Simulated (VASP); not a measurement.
ThGe: vibrations by perturbation theory with PBEsol

The system is ThGe.

```xyz
2
Lattice="0.0000 3.0066 3.0066 3.0066 0.0000 3.0066 3.0066 3.0066 0.0000" Properties=species:S:1:pos:R:3 pbc="T T T"
Th    3.0066    3.0066    3.0066
Ge    0.0000    0.0000    0.0000
```

```json
{"Program": "VASP 6.6.1", "Task": "vibrations by perturbation theory", "Functional": "PBEsol", "Potentials or basis": "VASP PAW PBE potentials, release 64 (Th, Ge_d)", "Cutoff": "520 eV", "k mesh": "14 × 14 × 14", "Occupations": "gaussian, width 0.15 eV", "Spin": "no spin polarisation", "Dipole correction": "no", "Further INCAR settings": "ALGO = Normal; EDIFF = 1e-08; NBANDS = 20; IBRION = 8; NSW = 1"}
```

```json
{"Highest phonon frequency at Γ": "162 cm⁻¹"}
```

Phonon frequencies in cm⁻¹ (negative: imaginary):
| q point | frequencies |
| --- | --- |
| (0.000, 0.000, 0.000) | 0 0 0 162 162 162 |

Wall time 17 min on 1 thread of Intel(R) Xeon(R) Platinum 8488C (Sapphire Rapids) (shared host), peak memory 0.7 GiB.
